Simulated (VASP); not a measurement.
Here is a VASP 6.6.1 calculation.

INCAR

```
  PREC = Accurate
  ENCUT = 520
  EDIFF = 1E-6
  ISMEAR = 1
  SIGMA = 0.1
  LREAL = Auto
  LASPH = T
  NELM = 120
  ALGO = Normal
  ISIF = 2
  LWAVE = F
  LCHARG = F
  GGA = PE
  NBANDS = 136
  GGA_COMPAT = F
```

The input KPOINTS:

```
regular mesh
0
Gamma
  3 2 3
```

Contents of POSCAR:

```
Si14Ni16Ge
1.0
   -5.1384092200      3.3970616600      5.5985036000
    5.1384092200     -3.3970616600      5.5985036000
    5.1384092200      3.3970616600     -5.5985036000
Si Ge Ni
14 1 16
Direct
    0.1715462142      0.2014276379      0.7865373979
    0.1627585443      0.7081026531      0.2860320656
    0.6611900622      0.1948423527      0.2753656452
    0.3378027916      0.3020629820      0.2216720620
    0.8308843170      0.2982919137      0.7142783998
    0.8370252204      0.7914989047      0.2184167886
    0.3286441662      0.1208322551      0.5306209614
    0.3291553091      0.6171764810      0.0378434933
    0.8287989137      0.1142780604      0.0284382839
    0.8356759513      0.6203499127      0.5392996516
    0.1670766580      0.3826118902      0.4679377747
    0.1709764398      0.8811527042      0.9593772165
    0.6692244403      0.3758105230      0.9684539641
    0.6713535906      0.8841569932      0.4617847532
    0.5769010061      0.7251853196      0.7637921286
    0.4685379067      0.0943509448      0.8710615568
    0.4712531474      0.6042995098      0.3842843690
    0.9668179645      0.0951108920      0.3738882164
    0.9707925126      0.6012783281      0.8829561637
    0.0337193112      0.4041217431      0.1251351735
    0.0272719060      0.8999677837      0.6151309326
    0.5305804718      0.4060448627      0.6265222920
    0.5330919255      0.8933132851      0.1182245747
    0.0249981011      0.4067669692      0.6253455478
    0.0279031995      0.9110598268      0.1242637198
    0.5325843983      0.4068856416      0.1361802108
    0.5254493019      0.9263198732      0.6109268114
    0.4671208820      0.0925991250      0.3656585081
    0.4696039466      0.5706210163      0.8854514623
    0.9751509098      0.0936620749      0.8741966948
    0.9660088185      0.5830412073      0.3655507422
```

Potentials or basis: VASP PAW PBE potentials, release 64 (Si, Ge_d, Ni).

Run with:

```console
$ cat potpaw_PBE.64/Si/POTCAR potpaw_PBE.64/Ge_d/POTCAR potpaw_PBE.64/Ni/POTCAR > POTCAR
$ mpirun -np 1 vasp_std > vasp.out
```

Task: What does it give for the largest force?

Result: 0.886 eV/Å.

Task: Estimate the band gap on the k mesh.

Result: Zero (bands 115 and 116 overlap by 0.32 eV).

Task: Predict the pressure.

Result: -1.0 GPa.

Forces on the atoms (eV/Å):
```
Si   0.028 -0.028  0.004
Si   0.039  0.034 -0.020
Si   0.024 -0.011 -0.008
Si  -0.010 -0.027 -0.028
Si   0.010  0.000 -0.004
Si   0.065 -0.025 -0.037
Si   0.008 -0.015 -0.040
Si   0.003 -0.041  0.011
Si   0.038 -0.016 -0.006
Si  -0.001 -0.015  0.022
Si   0.026 -0.019  0.011
Si   0.017  0.001  0.016
Si   0.022 -0.031 -0.009
Si   0.032 -0.014 -0.009
Ge  -0.522  0.641  0.320
Ni   0.039 -0.024 -0.015
Ni  -0.019 -0.015 -0.003
Ni   0.029 -0.013 -0.001
Ni   0.064 -0.047 -0.017
Ni   0.010 -0.018  0.000
Ni   0.010 -0.012  0.008
Ni  -0.024 -0.009 -0.007
Ni   0.018  0.002 -0.002
Ni   0.032 -0.028  0.002
Ni  -0.014 -0.055 -0.025
Ni   0.038 -0.026 -0.010
Ni   0.021 -0.027 -0.074
Ni   0.014 -0.006 -0.042
Ni   0.003 -0.071  0.010
Ni   0.009 -0.023 -0.013
Ni  -0.010 -0.060 -0.034
```

Caveat: the k points lie up to 0.41 Å⁻¹ apart. Spin polarisation is off, so any magnetic state and its effect on volume and gap are missing.

Run time: the PBE single point behind this (31 atoms in its input) took 47 min of wall time on one MPI rank of Intel Xeon 8259CL. The host was shared with other jobs.
